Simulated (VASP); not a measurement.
The system is AlGa3Sb2.

```xyz
6
Lattice="4.4901 0.0000 0.0000 -2.2450 3.8885 0.0000 0.0000 0.0000 8.1952" Properties=species:S:1:pos:R:3 pbc="T T T"
Al    0.0000    0.0000    0.0000
Ga    0.0000    2.5924    4.0976
Ga    2.2450    1.2962    4.0976
Ga    0.0000    0.0000    4.0976
Sb    0.0000    0.0000    6.1533
Sb    0.0000    0.0000    2.0419
```

The cell was generated, and may not be a known phase.

| Property | Result |
| --- | --- |
| Program | VASP 6.6.1 |
| Task | relaxation of cell and atoms |
| Functional | PBE |
| Potentials or basis | VASP PAW PBE potentials, release 64 (Al, Ga_d, Sb_d_GW) |
| Cutoff | 500 eV |
| k mesh | 6 × 6 × 2 |
| Occupations | gaussian, width 0.1 eV |
| Spin | no spin polarisation |

At the start: pressure 40.4 GPa; volume 23.85 Å³/atom.

**Question.** Where does the relaxation end?

**Answer.** Over 12 steps the energy falls by 1450.1 meV/atom and the volume is 35.46 Å³/atom (+48.7 %); space group P6/mmm (No. 191, to 0.1 Å) before and after.

Step by step:
| step | energy change (eV) | largest force (eV/Å) | pressure (GPa) | volume (Å³) |
| --- | --- | --- | --- | --- |
| 1 | 0.0000 | 1.8540 | 40.36 | 143.09 |
| 2 | -4.9041 | 0.2505 | -8.19 | 287.11 |
| 3 | -8.6516 | 0.1029 | -0.04 | 207.28 |
| 4 | -8.6559 | 0.0935 | 0.20 | 205.90 |
| 5 | -8.6571 | 0.0913 | 0.41 | 204.56 |
| 6 | -7.6364 | 0.5378 | 9.55 | 172.79 |
| 7 | -8.6563 | 0.0824 | 0.61 | 203.25 |
| 8 | -8.6717 | 0.0861 | 0.32 | 206.01 |
| 9 | -8.6931 | 0.0622 | -0.44 | 214.35 |
| 10 | -8.6986 | 0.0577 | -0.22 | 214.29 |
| 11 | -8.6987 | 0.0356 | -0.25 | 214.30 |
| 12 | -8.7006 | 0.0249 | -0.11 | 212.74 |

Final structure:
```
Al Ga Sb
1.0
     4.82499    0.00000    0.00000
    -2.41249    4.17856    0.00000
     0.00000    0.00000   10.55170
Al Ga Sb
1 3 2
Direct
  0.00000 0.00000 0.00000
  0.33333 0.66667 0.50000
  0.66667 0.33333 0.50000
  0.00000 0.00000 0.50000
  0.00000 0.00000 0.75987
  0.00000 0.00000 0.24013
```

Caveat: the k points lie up to 0.30 Å⁻¹ apart in the final cell; the volume moved by over 15 % at a fixed basis, so the end points are rough.

The PBE cell relaxation behind this (6 atoms in its input) took 17 min on one MPI rank of Intel Xeon Platinum 8488C (Sapphire Rapids). Command: `mpirun -np 1 vasp_std > vasp.out`. The host was shared with other jobs.
